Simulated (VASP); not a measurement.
Set up this calculation in VASP 6.6.1, as the native input.

```
Task                   : single point
Functional             : PBEsol
Potentials or basis    : VASP PAW PBE potentials, release 64 (Hf_pv, N)
Cutoff                 : 520 eV
k mesh                 : 8 × 8 × 14
Occupations            : gaussian, width 0.15 eV
Spin                   : no spin polarisation
Dipole correction      : no
Further INCAR settings : ALGO = Normal; EDIFF = 1e-06; NBANDS = 34
```

The structure of Hf2N lies in POSCAR:

```
Hf2N
1.0
    5.1501009623      0.0000000000      0.0000000000
    0.0000000000      5.1501009623      0.0000000000
    0.0000000000      0.0000000000      3.1387213112
Hf N
4 2
Direct
    0.2954631013      0.2954631013      0.0000000000
    0.7045368987      0.7045368987      0.0000000000
    0.7954631013      0.2045368987      0.5000000000
    0.2045368987      0.7954631013      0.5000000000
    0.0000000000      0.0000000000      0.0000000000
    0.5000000000      0.5000000000      0.5000000000
```

The input as run:

INCAR

```
SYSTEM = Hf2N
PREC = Accurate
ENCUT = 520
EDIFF = 1E-6
ISMEAR = 0
SIGMA = 0.15
LREAL = .FALSE.
LASPH = .TRUE.
NELM = 60
ALGO = Normal
ISIF = 2
LWAVE = .FALSE.
LCHARG = .FALSE.
GGA = PS
NBANDS = 34
```

KPOINTS

```
Automatic mesh
0
G
  8 8 14
  0 0 0
```

Potentials or basis: VASP PAW PBE potentials, release 64 (Hf_pv, N).

Run with:

```sh
$ cat potpaw_PBE.64/Hf_pv/POTCAR potpaw_PBE.64/N/POTCAR > POTCAR
$ mpirun -np 1 vasp_std > vasp.out
```

It gave:

```json
{
 "Pressure": "19.6 GPa",
 "Largest force": "0.183 eV/Å",
 "Band gap on the k mesh": "zero (bands 25 and 26 overlap by 2.98 eV)"
}
```

Caveat: the cell stands under pressure; the PAW data sets were made with another functional, which shifts forces and pressure a little; spin-orbit coupling is left out, which moves the levels of the heavy elements.

It took 2.3 min on 1 thread of Intel(R) Xeon(R) 6975P-C (Granite Rapids), on a shared host, peak memory 0.38 GiB.
